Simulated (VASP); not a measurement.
# Ta: single point with LDA

Crystal: Ta.

```xyz
1
Lattice="0.0000 1.7471 1.7471 1.7471 0.0000 1.7471 1.7471 1.7471 0.0000" Properties=species:S:1:pos:R:3 pbc="T T T"
Ta    0.0000    0.0000    0.0000
```

This isn't the form of Ta at room conditions, which is bcc.

```
Program             : VASP 6.6.1
Task                : single point
Functional          : LDA
Potentials or basis : VASP PAW LDA potentials, release 64 (Ta_pv)
Cutoff              : 500 eV
k mesh              : 16 × 16 × 16
Occupations         : fermi-dirac, width 0.1 eV
Spin                : no spin polarisation
```

| Property | Result |
| --- | --- |
| Pressure | 275.4 GPa |
| Band gap on the k mesh | zero (an odd number of electrons rules out a gap without spin polarisation) |

Levels at points of the mesh, in eV from the Fermi level:
```tsv
k point	band 3	band 4	band 5	band 6	band 7	band 8
(0.00, 0.00, 0.00)	-31.49	-9.69	-0.65	-0.65	-0.65	5.51
(0.50, 0.00, 0.00)	-32.17	-7.75	-1.25	-1.25	4.83	10.57
(0.50, 0.50, 0.00)	-33.44	-9.12	-7.79	9.25	10.66	12.23
```

Wall time 8.1 s on 1 thread of Intel Xeon 8481C, on a shared host, peak memory 0.13 GiB.

Caveat: the cell stands under pressure; spin-orbit coupling is left out, which moves the levels of the heavy elements.
